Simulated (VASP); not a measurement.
# ScAl3 (Pm-3m) in VASP: single point with PBEsol

Aim: the single point of ScAl3 with PBEsol.

All numbers are computed with VASP 6.6.1; they aren't measurements. Logs are shortened: lines on timing, memory, paths and dates and some standing lists are left out, and cuts for length are marked.

## (1) The cell of the first run

It takes space group Pm-3m (No. 221, cubic). Conventional cell: a = 4.071 Å, b = 4.071 Å, c = 4.071 Å, α = 90.00°, β = 90.00°, γ = 90.00°. Within 3.8 Å of Sc (site symmetry m-3m) lie 12 Al at 2.88 Å. Within 3.8 Å of Al (site symmetry 4/mmm) lie 4 Sc at 2.88 Å and 8 Al at 2.88 Å.

## (2) Single point, PBEsol

Input file INCAR:

```
SYSTEM = ScAl3
PREC     = Accurate       ! precision mode
ENCUT    = 500            ! plane-wave cutoff, eV
EDIFF    = 1E-6           ! SCF threshold, eV
ISMEAR   = 0              ! smearing method
SIGMA    = 0.1            ! smearing width, eV
LREAL    = .False.        ! projectors in reciprocal space
LASPH    = .True.         ! aspherical terms in the spheres
NELM     = 120            ! most SCF steps
ALGO     = Normal         ! electronic algorithm
ISIF     = 2              ! what is computed and relaxed
LWAVE    = .False.        ! write WAVECAR
LCHARG   = .True.         ! write CHGCAR
GGA      = PS             ! functional
LELF     = .True.         ! ELF
LVHAR    = .True.       
NBANDS   = 18             ! bands
GGA_COMPAT= .False.
```

Input file KPOINTS:

```
Automatic mesh
0
Gamma
  10 10 10
  0 0 0
```

Input file POSCAR:

```
ScAl3
1.0
    4.0712516507      0.0000000000      0.0000000000
    0.0000000000      4.0712516507      0.0000000000
    0.0000000000      0.0000000000      4.0712516507
Sc Al
1 3
Direct
    0.0000000000      0.0000000000      0.0000000000
    0.5000000000      0.0000000000      0.5000000000
    0.0000000000      0.5000000000      0.5000000000
    0.5000000000      0.5000000000      0.0000000000
```

Potentials or basis: VASP PAW PBE potentials, release 64 (Sc_sv, Al).

Started as:

```console
$ cat potpaw_PBE.64/Sc_sv/POTCAR potpaw_PBE.64/Al/POTCAR > POTCAR
$ mpirun -np 1 vasp_std > vasp.out
```

OUTCAR:

```text
SYSTEM = ScAl3
   PREC = Accurate
   ENCUT = 500
   EDIFF = 1E-6
   ISMEAR = 0
   LREAL = .False.
   LASPH = .True.
   NELM = 120
   ISIF = 2
   GGA = PS

 ion  position               nearest neighbor table
   1  0.000  0.000  0.000-   2 2.88   3 2.88   4 2.88   2 2.88   3 2.88   3 2.88   4 2.88   3 2.88
                             2 2.88   4 2.88   2 2.88   4 2.88
   2  0.500  0.000  0.500-   1 2.88   3 2.88   4 2.88   1 2.88   4 2.88   3 2.88   4 2.88   4 2.88
                             1 2.88   3 2.88   1 2.88   3 2.88
   3  0.000  0.500  0.500-   1 2.88   2 2.88   4 2.88   1 2.88   4 2.88   1 2.88   2 2.88   1 2.88
                             2 2.88   4 2.88   4 2.88   2 2.88
   4  0.500  0.500  0.000-   1 2.88   2 2.88   3 2.88   2 2.88   3 2.88   1 2.88   2 2.88   2 2.88
                             1 2.88   3 2.88   3 2.88   1 2.88

  LATTYP: Found a simple cubic cell.
 ALAT       =     4.0712516507

  Lattice vectors:

 A1 = (   4.0712516507,   0.0000000000,   0.0000000000)
 A2 = (   0.0000000000,   4.0712516507,   0.0000000000)
 A3 = (   0.0000000000,   0.0000000000,   4.0712516507)

Analysis of symmetry for initial positions (statically):
=====================================================================
 Subroutine PRICEL returns:
 Original cell was already a primitive cell.

 Routine SETGRP: Setting up the symmetry group for a
 simple cubic supercell.

 Subroutine GETGRP returns: Found 48 space group operations
 (whereof 48 operations were pure point group operations)
 out of a pool of 48 trial point group operations.

The static configuration has the point symmetry O_h .

Analysis of symmetry for dynamics (positions and initial velocities):
=====================================================================
 Subroutine PRICEL returns:
 Original cell was already a primitive cell.

 Routine SETGRP: Setting up the symmetry group for a
 simple cubic supercell.

 Subroutine GETGRP returns: Found 48 space group operations
 (whereof 48 operations were pure point group operations)
 out of a pool of 48 trial point group operations.

The dynamic configuration has the point symmetry O_h .

 Subroutine INISYM returns: Found 48 space group operations
 (whereof 48 operations are pure point group operations),
 and found     1 'primitive' translations

----------------------------------------------------------------------------------------

                                     Primitive cell

  volume of cell :      67.4814

  direct lattice vectors                    reciprocal lattice vectors
     4.071251651  0.000000000  0.000000000     0.245624709  0.000000000  0.000000000
     0.000000000  4.071251651  0.000000000     0.000000000  0.245624709  0.000000000
     0.000000000  0.000000000  4.071251651     0.000000000  0.000000000  0.245624709

  length of vectors
     4.071251651  4.071251651  4.071251651     0.245624709  0.245624709  0.245624709

  position of ions in fractional coordinates (direct lattice)
     0.000000000  0.000000000  0.000000000
     0.500000000  0.000000000  0.500000000
     0.000000000  0.500000000  0.500000000
     0.500000000  0.500000000  0.000000000

  ion indices of the primitive-cell ions
   primitive index   ion index
                 1           1
                 2           2
                 3           3
                 4           4

----------------------------------------------------------------------------------------

 KPOINTS: Automatic mesh

Automatic generation of k-mesh.
 Grid dimensions read from file:
 generate k-points for:   10   10   10

 Generating k-lattice:

  Cartesian coordinates                     Fractional coordinates (reciprocal lattice)
     0.024562471  0.000000000  0.000000000     0.100000000  0.000000000  0.000000000
     0.000000000  0.024562471  0.000000000     0.000000000  0.100000000  0.000000000
     0.000000000  0.000000000  0.024562471     0.000000000  0.000000000  0.100000000

  Length of vectors
     0.024562471  0.024562471  0.024562471

  Shift w.r.t. Gamma in fractional coordinates (k-lattice)
     0.000000000  0.000000000  0.000000000

 Subroutine IBZKPT returns following result:
 ===========================================

 Found     56 irreducible k-points:

 Following reciprocal coordinates:
            Coordinates               Weight
  0.000000  0.000000  0.000000      1.000000
  0.100000  0.000000  0.000000      6.000000
  0.200000  0.000000  0.000000      6.000000
  0.300000  0.000000  0.000000      6.000000
  0.400000  0.000000  0.000000      6.000000
  0.500000  0.000000  0.000000      3.000000
[... 16 lines left out ...]
  0.200000  0.100000  0.100000     24.000000
  0.300000  0.100000  0.100000     24.000000
 [... further k-points ...]
   k-points           NKPTS =     56   k-points in BZ     NKDIM =     56   number of bands    NBANDS=     18
   number of dos      NEDOS =    301   number of ions     NIONS =      4
   total plane-waves  NPLWV =  27000
   dimension x,y,z NGX =    30 NGY =   30 NGZ =   30
   dimension x,y,z NGXF=    60 NGYF=   60 NGZF=   60
   ions per type =               1   3
   NGX,Y,Z   is equivalent  to a cutoff of  12.25, 12.25, 12.25 a.u.
   NGXF,Y,Z  is equivalent  to a cutoff of  24.50, 24.50, 24.50 a.u.
 SYSTEM =  ScAl3
   PREC   = accura    normal or accurate (medium, high low for compatibility)
   ISTART =      0    job   : 0-new  1-cont  2-samecut
   ICHARG =      2    charge: 1-file 2-atom 10-const
   ISPIN  =      1    spin polarized calculation?
   LNONCOLLINEAR =      F non collinear calculations
   LSORBIT =      F    spin-orbit coupling
   LASPH  =      T    aspherical Exc in radial PAW
   ENCUT  =  500.0 eV  36.75 Ry    6.06 a.u.   7.42  7.42  7.42*2*pi/ulx,y,z
   NELM   =    120;   NELMIN=  2; NELMDL= -5     # of ELM steps
   EDIFF  = 0.1E-05   stopping-criterion for ELM
   LREAL  =      F    real-space projection
   EDIFFG = 0.1E-04   stopping-criterion for IOM
   NSW    =      0    number of steps for IOM
   IBRION =     -1    ionic relax: 0-MD 1-quasi-New 2-CG
   NFREE  =      0    steps in history (QN), initial steepest desc. (CG)
   ISIF   =      2    stress and relaxation
   ISYM   =      2    0-nonsym 1-usesym 2-fastsym
   POTIM  = 0.5000    time-step for ionic-motion
   TEBEG  =    0.0;   TEEND  =   0.0 temperature during run
   PSTRESS=    0.0 pullay stress
   NELECT =      20.0000    total number of electrons
   NUPDOWN=      -1.0000    fix difference up-down
   EMIN   =  10.00;   EMAX   =-10.00  energy-range for DOS
   EFERMI =   0.00;   METHOD = LEGACY
   ISMEAR =     0;   SIGMA  =   0.10  broadening in eV -4-tet -1-fermi 0-gaus
   EFERMI_NEDOS =   21; number of points for ismear=-14 and -15
   IALGO  =     38    algorithm
   IMIX   =      4    mixing-type and parameters
     AMIX     =   0.40;   BMIX     =  1.00
     AMIX_MAG =   1.60;   BMIX_MAG =  1.00
  volume/ion in A,a.u.               =      16.87       113.85
  Fermi-wavevector in a.u.,A,eV,Ry     =   1.091500  2.062635 16.209589  1.191371
  Thomas-Fermi vector in A             =   2.227746
   LORBIT       =      0    0 simple, 1 ext, 2 COOP (PROOUT), +10 PAW based schemes
   GGA     = PS    functional components
   LHFCALC =     F    Hartree Fock is set to
   AEXX    =    0.0000 exact exchange contribution
   IVDW    =     0    specifies the selected vdW correction
   LEPSILON=     F    determine dielectric tensor
   LRPA    =     F    only Hartree local field effects (RPA)
 non-spin polarized calculation
 Gauss-broadening in eV      SIGMA  =   0.10
  energy-cutoff  :      500.00
  volume of cell :       67.48
 maximum number of plane-waves:      1743
 NGX is ok and might be reduce to    30

 number of electron      19.9999997 magnetization

 Free energy of the ion-electron system (eV)
  ---------------------------------------------------
  ext. energy  EPLUGINS =         0.00000000
  ---------------------------------------------------
  free energy    TOTEN  =       -20.76618961 eV

  energy without entropy =      -20.76065599  energy(sigma->0) =      -20.76342280

 E-fermi :   7.3247     XC(G=0): -10.5466

 val. band max:        7.3212320619   @ k =   0.3000   0.0000   0.0000
 cond. band min:       7.3582297285   @ k =   0.5000   0.3000   0.2000
 fundamental gap:      0.0369976666
 Fermi energy:         7.3246694208

 k-point     1 :       0.0000    0.0000    0.0000
  band No.  band energies     occupation
      1     -41.3890      2.00000
      2     -20.1923      2.00000
      3     -20.1923      2.00000
      4     -20.1923      2.00000
      5      -2.7745      2.00000
      6       4.6720      2.00000
[... 10 lines left out ...]
     17      12.6780      0.00000
     18      12.6780      0.00000

 k-point     2 :       0.1000    0.0000    0.0000
  band No.  band energies     occupation
      1     -41.3889      2.00000
      2     -20.1957      2.00000
      3     -20.1920      2.00000
      4     -20.1920      2.00000
      5      -2.6812      2.00000
      6       3.9024      2.00000
[... 10 lines left out ...]
     17      12.7544      0.00000
     18      12.7544      0.00000

 k-point     3 :       0.2000    0.0000    0.0000
  band No.  band energies     occupation
      1     -41.3885      2.00000
      2     -20.2045      2.00000
      3     -20.1914      2.00000
      4     -20.1914      2.00000
      5      -2.4042      2.00000
      6       2.7441      2.00000
[... 10 lines left out ...]
     17      12.6184      0.00000
     18      12.7476      0.00000

 k-point     4 :       0.3000    0.0000    0.0000
  band No.  band energies     occupation
      1     -41.3881      2.00000
      2     -20.2154      2.00000
      3     -20.1905      2.00000
      4     -20.1905      2.00000
      5      -1.9538      2.00000
      6       1.5994      2.00000
[... 375 lines left out ...]
      4     -20.1949      2.00000
      5      -2.4963      2.00000
      6       3.8901      2.00000
[... 10 lines left out ...]
     17      12.9076      0.00000
     18      12.9663      0.00000

 k-point    23 :       0.2000    0.1000    0.1000
  band No.  band energies     occupation
      1     -41.3882      2.00000
      2     -20.2039      2.00000
      3     -20.1945      2.00000
      4     -20.1942      2.00000
      5      -2.2228      2.00000
      6       2.8770      2.00000
[... 10 lines left out ...]
     17      12.3802      0.00000
     18      12.7780      0.00000

 k-point    24 :       0.3000    0.1000    0.1000
  band No.  band energies     occupation
      1     -41.3878      2.00000
      2     -20.2146      2.00000
      3     -20.1936      2.00000
      4     -20.1933      2.00000
      5      -1.7785      2.00000
      6       1.7540      2.00000
[... 10 lines left out ...]
     17      12.1972      0.00000
     18      12.9852      0.00000

 [... further k-points ...]

------------------------ aborting loop because EDIFF is reached ----------------------------------------

  FORCE on cell =-STRESS in cart. coord.  units (eV):
  Direction    XX          YY          ZZ          XY          YZ          ZX
  --------------------------------------------------------------------------------------
  -------------------------------------------------------------------------------------
  Total        0.0369485      0.0369485      0.0369485      0.0000000      0.0000000     -0.0000000
  in kB        0.8772507      0.8772507      0.8772507      0.0000000      0.0000000     -0.0000000
  external PRESSURE =       0.8772507 kB  Pullay stress =       0.0000000 kB

 VOLUME and BASIS-vectors are now :
 -----------------------------------------------------------------------------
  energy-cutoff  :      500.00
  volume of cell :       67.48
      direct lattice vectors                 reciprocal lattice vectors
     4.071251651  0.000000000  0.000000000     0.245624709  0.000000000  0.000000000
     0.000000000  4.071251651  0.000000000     0.000000000  0.245624709  0.000000000
     0.000000000  0.000000000  4.071251651     0.000000000  0.000000000  0.245624709

 POSITION                                       TOTAL-FORCE (eV/Angst)
 -----------------------------------------------------------------------------------
      0.00000      0.00000      0.00000         0.000000      0.000000      0.000000
      2.03563      0.00000      2.03563         0.000000      0.000000      0.000000
      0.00000      2.03563      2.03563         0.000000      0.000000      0.000000
      2.03563      2.03563      0.00000         0.000000      0.000000      0.000000
 -----------------------------------------------------------------------------------
    total drift:                                0.000000     -0.000000      0.000000

  FREE ENERGIE OF THE ION-ELECTRON SYSTEM (eV)
  ---------------------------------------------------
  free  energy   TOTEN  =       -20.7661896132 eV

  energy  without entropy=      -20.7606559872  energy(sigma->0) =      -20.76342280
```

It took 78 s on 1 thread of Intel Xeon (Emerald Rapids), shared host; peak memory 0.2 GiB.

What came out:

* Free energy: -20.7662 eV
* Pressure: 0.1 GPa
* Band gap on the k mesh: zero (bands 10 and 11 overlap by 3.91 eV)

Levels at points of the mesh, in eV from the Fermi level:
```
           k point  band 7  band 8  band 9  band 10  band 11  band 12  band 13  band 14
(0.00, 0.00, 0.00)   -2.65   -1.82   -1.82    -1.82     1.21     1.29     1.29     1.29
(0.50, 0.00, 0.00)   -1.75   -1.75   -1.52     0.94     1.01     1.01     1.33     1.64
(0.50, 0.50, 0.00)   -5.65   -4.41   -0.56    -0.56     1.20     1.37     2.08     2.52
(0.50, 0.50, 0.50)   -4.82   -4.54   -2.97    -2.97    -2.97     0.93     2.62     2.62
```

Caveat: the PAW data sets were made with another functional, which shifts forces and pressure a little.

The gap in the log of VASP goes by the Fermi energy; the results here count the filled bands.